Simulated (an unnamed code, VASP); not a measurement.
**Two plane-wave programs on ZnCu2**

```
Zn Cu
1.0
     2.53758   -0.01160   -0.03506
    -1.27883    2.21564    0.01159
    -0.08539   -0.01669    6.31011
Zn Cu
1 2
Cartesian
  -0.0069 0.0058 0.0596
  -0.0598 1.3765 4.2190
  1.2143 0.7596 2.1428
```

Change from the starting cell: kmesh displaced: [8, 8, 4] Gamma-centred.

Alike in both runs: task single point; functional PBEsol; k mesh 8 × 8 × 4; occupations gaussian, width 0.1 eV; no spin polarisation.

|  | VASP | unnamed code |
| --- | --- | --- |
| version | VASP 6.6.1 | unnamed code |
| potentials or method | VASP PAW PBE potentials, release 64 (Zn, Cu_sv_GW) | scalar-relativistic, plane waves, PAW |
| plane-wave cutoff (eV) | 820 | 420 |
| valence electrons in the cell | 50 | 50 |

VASP gave:

```
gap on the k mesh at the Fermi level (eV)                     : none
pressure (GPa)                                                : 1.9
traceless stress, the component that is largest in VASP (GPa) : -1.89
rms of the force components (eV/Å)                            : 0.088
```

**Question.** Estimate the unnamed code's values.

**Answer.** gap on the k mesh at the Fermi level (eV): none; pressure (GPa): 3.0; traceless stress, the component that is largest in VASP (GPa): -1.91; rms of the force components (eV/Å): 0.085.

VASP's potentials were made for PBE, not for PBEsol. Atom by atom the forces differ by 0.010 eV/Å (rms over components). A gap of «none» marks a metal or a gap that the smearing closes. The functional is the same, so the differences come from potentials, cutoffs and numerics.
